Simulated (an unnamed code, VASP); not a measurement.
## Cd in VASP and in the unnamed code

Contents of INCAR:

```
SYSTEM = Cd
ALGO = Fast
EDIFF = 1E-6
ENCUT = 520
GGA = PE
ISIF = 2
ISMEAR = 0
LASPH = .True.
LCHARG = .False.
LREAL = .False.
LWAVE = .False.
NBANDS = 12
NELM = 60
PREC = Accurate
SIGMA = 0.15
```

The input KPOINTS:

```
k-points
0
Gamma
  21 21 21
  0 0 0
```

File POSCAR:

```
Cd
1.0
    1.5132133671      0.8736541448      2.7658412375
   -1.5132133671      0.8736541448      2.7658412375
    0.0000000000     -1.7473082896      2.7658412375
Cd
1
Direct
    0.0000000000      0.0000000000      0.0000000000
```

Input for the unnamed code:

```yaml
crystal:
  lattice:
    - [1.5132133671, 0.8736541448, 2.7658412375]
    - [-1.5132133671, 0.8736541448, 2.7658412375]
    - [0.0, -1.7473082896, 2.7658412375]
  atoms:
    - { symbol: Cd, position: [0.0, 0.0, 0.0] }
basis:
  ecutwfc: 420
kpoints:
  mp_grid: { grid: [21, 21, 21] }
hamiltonian:
  xc: pbe
scf:
  occupations: { method: gaussian, width: 0.15 }
output:
  forces: true
  stress: true
  eigenvalues: true
```

Alike in both runs: task single point; functional PBE; k mesh 21 × 21 × 21; occupations gaussian, width 0.15 eV; no spin polarisation.

```csv
,VASP,unnamed code
version,VASP 6.6.1,unnamed code
potentials or method,"VASP PAW PBE potentials, release 64 (Cd)","scalar-relativistic, plane waves, PAW"
plane-wave cutoff (eV),520,420
valence electrons in the cell,12,20
```

|  | VASP | unnamed code | unnamed code less VASP |
| --- | --- | --- | --- |
| gap on the k mesh at the Fermi level (eV) | none | none | - |
| pressure (GPa) | 2.6 | 2.3 | -0.37 |
| traceless stress, the component that is largest in VASP (GPa) | -0.31 | -0.22 | +0.096 |

A gap of «none» marks a metal or a gap that the smearing closes. The functional is the same, so the differences come from potentials, cutoffs and numerics. VASP's potentials hold 12 valence electrons a cell and the unnamed code's 20, so a difference there can come from the potentials and not from the codes.

How long it took:

|  | VASP | unnamed code |
| --- | --- | --- |
| wall time | not given | 10 s |
| run on | 1 core | 1 thread |
| processor | Intel Xeon 8259CL | not recorded |
| launch command | `mpirun -np 1 vasp_std > vasp.out` | `dft run input.yaml --threads 1 --pin off --max-ram 1228MiB --backend cpu --events-out ev --progress --plain --runs-dir out` |

Each run was timed once on a host shared with other jobs, which can slow it. A time includes anything else that the run computed. The unnamed code was a development build. These times show the scale of the cost.
